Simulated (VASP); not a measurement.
Write the native input for VASP 6.6.1 that does the following.

* Task: relaxation of cell and atoms
* Functional: PBE
* Potentials or basis: VASP PAW PBE potentials, release 64 (Ta_pv, C)
* Cutoff: 600 eV
* k mesh: 8 × 8 × 8
* Occupations: gaussian, width 0.1 eV
* Spin: no spin polarisation
* Dipole correction: no
* Further INCAR settings: ALGO = Normal; EDIFF = 1e-06; IBRION = 2; EDIFFG = -0.01; NSW = 100; ISIF = 3

The structure of Ta5C lies in POSCAR:

```
Ta5C
1.0
    0.0000000000      3.8143850395      3.8143850395
    3.8143850395      0.0000000000      3.8143850395
    3.8143850395      3.8143850395      0.0000000000
Ta C
5 1
Direct
    0.7500000000      0.7500000000      0.7500000000
    0.3767436768      0.3767436768      0.8697689695
    0.3767436768      0.8697689695      0.3767436768
    0.3767436768      0.3767436768      0.3767436768
    0.8697689695      0.3767436768      0.3767436768
    0.0000000000      0.0000000000      0.0000000000
```

The cell was generated, and may not be a known phase.

One way to write it, as run:

INCAR

```
SYSTEM = Ta5C
PREC = Accurate
ENCUT = 600
EDIFF = 1E-6
ISMEAR = 0
SIGMA = 0.1
LREAL = .FALSE.
LASPH = .TRUE.
NELM = 100
ALGO = Normal
ISIF = 3
LWAVE = .FALSE.
LCHARG = .FALSE.
GGA = PE
IBRION = 2
NSW = 100
EDIFFG = -0.01
```

KPOINTS

```
Automatic mesh
0
G
  8 8 8
  0 0 0
```

Potentials or basis: VASP PAW PBE potentials, release 64 (Ta_pv, C).

The run is started by

```console
$ cat potpaw_PBE.64/Ta_pv/POTCAR potpaw_PBE.64/C/POTCAR > POTCAR
$ mpirun -np 1 vasp_std > vasp.out
```

Results of the run:

```
Relaxed volume                        : 18.43 Å³/atom
Relaxed cell                          : a = 5.388 Å, b = 5.388 Å, c = 5.388 Å, α = 60.00°, β = 60.00°, γ = 60.00°
Space group after relaxing (to 0.1 Å) : F-43m (No. 216)
Energy gained by relaxing             : 0.1 meV/atom
Ionic steps                           : 8
Pressure after relaxing               : 0.0 GPa
Band gap on the k mesh                : zero (an odd number of electrons rules out a gap without spin polarisation)
```

Caveat: spin-orbit coupling is left out, which moves the levels of the heavy elements.

Wall time 6.8 min on 1 thread of Intel(R) Xeon(R) 6975P-C (Granite Rapids) (shared host), peak memory 0.41 GiB.
